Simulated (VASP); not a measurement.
Crystal: Ir.

```
Ir
1.0
     2.70907    0.00000    0.00000
     1.35453    2.34612    0.00000
     1.35453    0.78204    2.21194
Ir
1
Direct
  0.00000 0.00000 0.00000
```

| Quantity | Value |
| --- | --- |
| Program | VASP 6.6.1 |
| Task | relaxation of volume and atoms at fixed shape |
| Functional | r2SCAN |
| Potentials or basis | VASP PAW PBE potentials, release 64 (Ir) |
| Cutoff | 550 eV |
| k mesh | 10 × 10 × 10 |
| Occupations | fermi-dirac, width 0.05 eV |
| Spin | no spin polarisation |

At the start: pressure 6.7 GPa; volume 14.06 Å³/atom.

Q: Where does the relaxation end?

A: Over 3 steps the energy falls by 4.8 meV/atom and the volume is 14.30 Å³/atom (+1.7 %); space group Fm-3m (No. 225, to 0.1 Å) before and after.

Step by step:
| step | energy change (eV) | largest force (eV/Å) | pressure (GPa) | volume (Å³) |
| --- | --- | --- | --- | --- |
| 1 | 0.0000 | 0.0000 | 6.70 | 14.06 |
| 2 | 0.0661 | 0.0000 | -21.35 | 15.29 |
| 3 | -0.0048 | 0.0000 | -0.18 | 14.30 |

Final structure:
```
Ir
1.0
     2.72477    0.00000    0.00000
     1.36238    2.35972    0.00000
     1.36238    0.78657    2.22477
Ir
1
Direct
  0.00000 0.00000 0.00000
```

Caveat: the PAW data sets were made with another functional, which shifts forces and pressure a little.

The r2SCAN cell relaxation behind this took 3.3 min (wall time) on one MPI rank of Intel Xeon (Emerald Rapids). Launch command: `mpirun -np 1 vasp_std > vasp.out`. The host was shared with other jobs.
